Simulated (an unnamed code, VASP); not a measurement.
# One calculation of Ca2SeO, two programs

File POSCAR:

```
Ca2SeO
1.0
    3.8828618392      0.0000000000      0.0000000000
    0.0000000000      3.8828618392      0.0000000000
    0.0000000000      0.0000000000      5.4944501799
O Ca Se
1 2 1
Direct
    0.0000000000      0.0000000000      0.0000000000
    0.0000000000      0.0000000000      0.5000000000
    0.5000000000      0.5000000000      0.0000000000
    0.5000000000      0.5000000000      0.5000000000
```

The input INCAR.step1:

```
ALGO     = Normal         # electronic algorithm
EDIFF    = 1E-4           # SCF threshold, eV
ENCUT    = 520            # plane-wave cutoff, eV
GGA      = PE             # functional
ISMEAR   = 0              # smearing method
LASPH    = T              # aspherical terms in the spheres
LCHARG   = F              # write CHGCAR
LREAL    = F              # projectors in reciprocal space
LWAVE    = T              # write WAVECAR
NBANDS   = 24             # bands
NELM     = 60             # most SCF steps
PREC     = Accurate       # precision mode
SIGMA    = 0.01           # smearing width, eV
```

Contents of INCAR.step2:

```
ALGO     = Normal         # electronic algorithm
EDIFF    = 1E-6           # SCF threshold, eV
ENCUT    = 520            # plane-wave cutoff, eV
ISIF     = 2              # what is computed and relaxed
ISMEAR   = 0              # smearing method
ISTART   = 1            
LASPH    = T              # aspherical terms in the spheres
LCHARG   = T              # write CHGCAR
LELF     = T              # ELF
LMIXTAU  = T            
LREAL    = F              # projectors in reciprocal space
LVHAR    = T            
LWAVE    = F              # write WAVECAR
METAGGA  = R2SCAN         # meta-GGA
NBANDS   = 24             # bands
NELM     = 60             # most SCF steps
PREC     = Accurate       # precision mode
SIGMA    = 0.01           # smearing width, eV
```

Contents of KPOINTS:

```
k-points
0
Gamma
  6 6 6
```

Input for the unnamed code:

```yaml
crystal:
  lattice:
    - [3.8828618392, 0.0, 0.0]
    - [0.0, 3.8828618392, 0.0]
    - [0.0, 0.0, 5.4944501799]
  atoms:
    - { symbol: O, position: [0.0, 0.0, 0.0] }
    - { symbol: Ca, position: [0.0, 0.0, 0.5] }
    - { symbol: Se, position: [0.5, 0.5, 0.5] }
    - { symbol: Ca, position: [0.5, 0.5, 0.0] }
kpoints:
  mp_grid: { grid: [6, 6, 6] }
  band_path:
    path:
      - [0.0, 0.0, 0.0]
      - [0.0, 0.5, 0.0]
      - [0.5, 0.5, 0.0]
      - [0.0, 0.0, 0.5]
      - [0.0, 0.5, 0.5]
      - [0.5, 0.5, 0.5]
    npoints: 1
hamiltonian:
  xc: r2scan
scf:
  occupations: { method: fixed }
  n_extra_bands: 5
output:
  forces: true
  stress: true
  eigenvalues: true
```

Alike in both runs: task single point; functional r2SCAN; k mesh 6 × 6 × 6; no spin polarisation.

```csv
,VASP,unnamed code
version,VASP 6.6.1,unnamed code
potentials or method,"VASP PAW PBE potentials, release 64 (O, Ca_sv, Se)","plane waves, PAW"
plane-wave cutoff (eV),520,500
occupations,"gaussian, width 0.01 eV",fixed
valence electrons in the cell,32,42
```

|  | VASP | unnamed code | unnamed code less VASP |
| --- | --- | --- | --- |
| gap on the k mesh at the Fermi level (eV) | 2.51 | 2.51 | +0.002 |
| pressure (GPa) | 0.4 | 0.0 | -0.38 |

VASP's potentials were made for PBE, not for r2SCAN. VASP's potentials hold 32 valence electrons a cell and the unnamed code's 42, so a difference there can come from the potentials and not from the codes.
